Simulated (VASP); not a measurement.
Here is a VASP 6.6.1 calculation.

The input INCAR:

```
SYSTEM = Ta
PREC     = Accurate       ! precision mode
ENCUT    = 520            ! plane-wave cutoff, eV
EDIFF    = 1E-8           ! SCF threshold, eV
ISMEAR   = -1             ! smearing method
SIGMA    = 0.03           ! smearing width, eV
LREAL    = .False.        ! projectors in reciprocal space
LASPH    = .True.         ! aspherical terms in the spheres
NELM     = 100            ! most SCF steps
ALGO     = Normal         ! electronic algorithm
ISIF     = 2              ! what is computed and relaxed
LWAVE    = .False.        ! write WAVECAR
LCHARG   = .False.        ! write CHGCAR
GGA      = PE             ! functional
LEFG     = .True.       
NBANDS   = 18             ! bands
```

Contents of KPOINTS:

```
regular mesh
0
Gamma
  9 9 9
  0 0 0
```

Contents of POSCAR:

```
Ta
1.0
    0.0000000000      3.0532997162      3.0532997162
    3.0532997162      0.0000000000      3.0532997162
    3.0532997162      3.0532997162      0.0000000000
Ta
2
Direct
    0.0000000000      0.0000000000      0.0000000000
    0.2500000000      0.2500000000      0.2500000000
```

Potentials or basis: VASP PAW PBE potentials, release 64 (Ta_pv).

Command:

```sh
$ cat potpaw_PBE.64/Ta_pv/POTCAR > POTCAR
$ mpirun -np 1 vasp_std > vasp.out
```

(1) Estimate the pressure.

(2) Estimate the band gap on the k mesh.

Results:

(1) 0.0 GPa.

(2) zero (band 11 reaches 2.36 eV, above the bottom of band 12 at 1.70 eV).

Caveat: without QUAD_EFG the Cq values of the log hold for a quadrupole moment of 1 mb, not for the nuclei; spin-orbit coupling is left out, which moves the levels of the heavy elements.

Time and hardware: the VASP run behind this (2 atoms in its input) needed 44 s of wall time on one MPI rank of Intel Xeon 8259CL. The host was shared, so the time is rough.
